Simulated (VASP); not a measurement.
ScTl2PtN3: single point with PBE

ScTl2PtN3:

```xyz
7
Lattice="4.2484 0.0000 0.0000 -2.1242 3.6792 0.0000 0.0000 0.0000 11.3715" Properties=species:S:1:pos:R:3 pbc="T T T"
Sc    0.0000    0.0000    0.0000
Tl    0.0000    0.0000    2.8973
Tl    0.0000    0.0000    8.4741
Pt    0.0000    0.0000    5.6857
N     2.1241    0.0000    5.6857
N    -1.0621    1.8395    5.6857
N     1.0621    1.8397    5.6857
```

The cell was generated, and may not be a known phase.

| Item | Value |
| --- | --- |
| Program | VASP 6.6.1 |
| Task | single point |
| Functional | PBE |
| Potentials or basis | VASP PAW PBE potentials, release 64 (Sc_sv, Tl_d, Pt, N) |
| Cutoff | 600 eV |
| k mesh | 3 × 3 × 2 |
| Occupations | gaussian, width 0.15 eV |
| Spin | no spin polarisation |

The pressure is -0.1 GPa and the band gap on the k mesh is zero (bands 31 and 32 overlap by 0.14 eV).

Stress tensor (GPa, compression positive):
```
-0.15  0.00  0.00
 0.00 -0.15  0.00
 0.00  0.00 -0.01
```

Levels at points of the mesh, in eV from the Fermi level:
| k point | band 27 | band 28 | band 29 | band 30 | band 31 | band 32 | band 33 | band 34 | band 35 | band 36 |
| --- | --- | --- | --- | --- | --- | --- | --- | --- | --- | --- |
| (0.00, 0.00, 0.00) | -1.24 | -0.96 | -0.96 | -0.38 | -0.38 | 0.79 | 0.86 | 0.86 | 1.03 | 1.12 |
| (0.00, 0.00, 0.50) | -1.57 | -0.96 | -0.96 | -0.38 | -0.38 | 0.43 | 0.86 | 0.86 | 1.11 | 1.11 |

It took 90 s on 1 thread of Intel Xeon 8481C, on a shared host, peak memory 0.37 GiB.

Caveat: the k points lie up to 0.57 Å⁻¹ apart; spin-orbit coupling is left out, which moves the levels of the heavy elements.
